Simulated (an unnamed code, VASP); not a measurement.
# Cu in VASP and in the unnamed code

```xyz
1
Lattice="-0.0416 2.0489 1.7816 1.5144 -0.0416 1.7816 1.4728 2.0073 0.0000" Properties=species:S:1:pos:R:3 pbc="T T T"
Cu    0.0000    0.0000    0.0000
```

Change from the starting cell: engineering shear strain xy -0.0467, strain +e along x and -e along y -0.1500.

Alike in both runs: task single point; functional PBEsol; k mesh 22 × 22 × 22; occupations gaussian, width 0.15 eV; no spin polarisation.

```csv
,VASP,unnamed code
version,VASP 6.6.1,unnamed code
potentials or method,"VASP PAW PBE potentials, release 64 (Cu)","scalar-relativistic, plane waves, PAW"
plane-wave cutoff (eV),520,520
valence electrons in the cell,11,19
```

The unnamed code gave:

| Quantity | Value |
| --- | --- |
| gap on the k mesh at the Fermi level (eV) | none |
| pressure (GPa) | 7.6 |
| traceless stress, the component that is largest in VASP (GPa) | -15.65 |

Task: Which values does VASP return?

Result: gap on the k mesh at the Fermi level (eV): none; pressure (GPa): 8.4; traceless stress, the component that is largest in VASP (GPa): -15.53.

VASP's potentials were made for PBE, not for PBEsol, and the unnamed code warns of the same on its side. A gap of «none» marks a metal or a gap that the smearing closes. With one functional, cell and mesh, what is left measures potentials, basis and numerics. VASP's potentials hold 11 valence electrons a cell and the unnamed code's 19, so a difference there can come from the potentials and not from the codes.

How long it took:

|  | VASP | unnamed code |
| --- | --- | --- |
| wall time | not given | 66 s |
| run on | 1 core | 1 thread |
| processor | AMD EPYC 9R45 (Zen 5) | Arm Neoverse N1 |
| launch command | `mpirun -np 1 vasp_std > vasp.out` | `dft run input.yaml --threads 1 --pin off --max-ram 2048MiB --backend cpu --events-out ev --progress --plain --runs-dir out` |

Each run was timed once on a host shared with other jobs, which can slow it. A run may also have computed things that aren't shown. The unnamed code was a development build. These times show the scale of the cost.
